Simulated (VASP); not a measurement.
LiH21O11: single point with PBE

System: LiH21O11.

```
O H Li
1.0
     7.64717    0.00000    0.00000
     0.00000    7.64717    0.00000
     0.00000    0.00000    7.64717
O H Li
11 21 1
Direct
  0.83690 0.82374 0.79699
  0.98512 0.04719 0.04916
  0.69989 0.29185 0.19832
  0.65317 0.56307 0.46518
  0.48024 0.70090 0.76822
  0.28798 0.75109 0.32914
  0.14620 0.08398 0.48555
  0.19274 0.47571 0.68267
  0.41921 0.99033 0.03734
  0.98592 0.61822 0.20350
  0.80325 0.44613 0.90649
  0.91537 0.88922 0.87088
  0.74472 0.89559 0.76250
  0.92034 0.94567 0.06872
  0.10716 0.02699 0.07331
  0.73234 0.37732 0.09890
  0.77754 0.20149 0.16020
  0.64855 0.44188 0.42638
  0.54496 0.60715 0.42833
  0.43874 0.76122 0.87051
  0.38931 0.60392 0.75271
  0.23695 0.84657 0.39679
  0.18131 0.69859 0.27605
  0.04735 0.14907 0.44538
  0.18076 0.15430 0.58339
  0.10944 0.58121 0.68737
  0.15190 0.41962 0.79382
  0.37177 0.91416 0.12729
  0.49057 0.07161 0.09344
  0.89963 0.55613 0.28383
  0.94215 0.57827 0.09478
  0.84855 0.33367 0.86820
  0.71090 0.60264 0.74635
```

| Item | Value |
| --- | --- |
| Program | VASP 6.6.1 |
| Task | single point |
| Functional | PBE |
| Potentials or basis | VASP PAW PBE potentials, release 64 (O, H, Li_sv) |
| Cutoff | 650 eV |
| k mesh | 1 × 1 × 1 |
| Occupations | fermi-dirac, width 0.02 eV |
| Spin | no spin polarisation |

The pressure is 0.7 GPa, the largest force is 2.779 eV/Å and the band gap on the k mesh is 2.96 eV.

Forces on the atoms (eV/Å):
```
O    1.224 -1.933 -0.027
O    0.368  2.159 -0.818
O   -0.404  0.857 -0.010
O    1.927 -0.900  0.981
O   -1.099 -1.442 -0.388
O   -0.161  0.220 -0.408
O    0.254 -0.615 -0.091
O   -1.655  1.262  1.484
O   -1.639 -1.551 -1.622
O   -0.846 -0.247  2.579
O    0.369  0.131  0.125
H    0.308  0.557 -0.220
H   -1.574  1.650 -0.529
H   -0.841 -2.030  1.205
H    0.551 -0.225  0.196
H   -0.420 -0.100 -0.216
H    0.748 -0.968  0.140
H    0.235 -0.338 -0.360
H   -2.029  1.159 -0.621
H    0.078  0.712  0.610
H    0.823  0.944 -0.248
H    0.189  0.296  0.267
H    0.191 -0.305  0.066
H   -0.805  0.273 -0.663
H    0.601  0.306  0.635
H    1.189 -1.472 -0.483
H    0.342  0.188 -0.762
H    0.082 -0.397  0.763
H    1.433  1.788  1.211
H    1.112  1.046 -0.653
H   -0.580 -0.830 -2.275
H   -0.047  0.041  0.102
Li   0.074 -0.233  0.033
```

Stress tensor (GPa, compression positive):
```
 0.53 -0.40  1.17
-0.40  0.95  0.57
 1.17  0.57  0.56
```

Levels at points of the mesh, in eV from the valence-band top:
```tsv
k point	band 43	band 44	band 45	band 46	band 47	band 48
(0.00, 0.00, 0.00)	-1.28	-0.30	0.00	2.96	5.27	5.53
```

Wall time 72 s on 1 thread of Intel Xeon 8481C, with other jobs on the host, peak memory 0.54 GiB.

Caveat: the k points lie up to 0.82 Å⁻¹ apart; the atoms stand as in a frame of molecular dynamics.
